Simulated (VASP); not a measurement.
**B3N: single point with PBE**

The system is B3N.

```
CELL_PARAMETERS angstrom
1.27709 0.73733 4.83411
-1.27709 0.73733 4.83411
0.00000 -1.47466 4.83411
ATOMIC_POSITIONS crystal
B 0.01986 0.01986 0.01986
B 0.61360 0.61360 0.61360
B 0.49505 0.49505 0.49505
N 0.12149 0.12149 0.12149
```

```yaml
Program: VASP 6.6.1
Task: single point
Functional: PBE
Potentials_or_basis: VASP PAW PBE potentials, release 64 (B, N)
Cutoff: 600 eV
k_mesh: 6 × 6 × 6
Occupations: gaussian, width 0.1 eV
Spin: no spin polarisation
```

```
Pressure               : -0.1 GPa
Largest force          : 0.187 eV/Å
Band gap on the k mesh : zero (bands 7 and 8 overlap by 7.79 eV)
```

Forces on the atoms (eV/Å):
```
B    0.000  0.000 -0.187
B    0.000  0.000  0.173
B    0.000  0.000 -0.054
N    0.000  0.000  0.068
```

Stress tensor (GPa, compression positive):
```
 0.10  0.00  0.00
 0.00  0.10  0.00
 0.00  0.00 -0.37
```

Levels at points of the mesh, in eV from the Fermi level:
```tsv
k point	band 5	band 6	band 7	band 8	band 9	band 10
(0.00, 0.00, 0.00)	-1.68	-1.03	6.07	6.07	6.44	8.43
(0.50, 0.00, 0.00)	-5.21	-4.10	-2.92	1.83	6.62	7.22
(0.50, 0.50, 0.00)	-4.84	-4.20	-1.14	2.49	3.39	7.81
(0.50, 0.50, 0.50)	-1.66	-1.66	5.41	5.41	8.44	9.94
```

Wall time 38 s on 1 thread of Intel(R) Xeon(R) Processor (Emerald Rapids), with other jobs on the host, peak memory 0.22 GiB.

Caveat: the k points lie up to 0.48 Å⁻¹ apart, too coarse for converged energies and pressures of a metal.
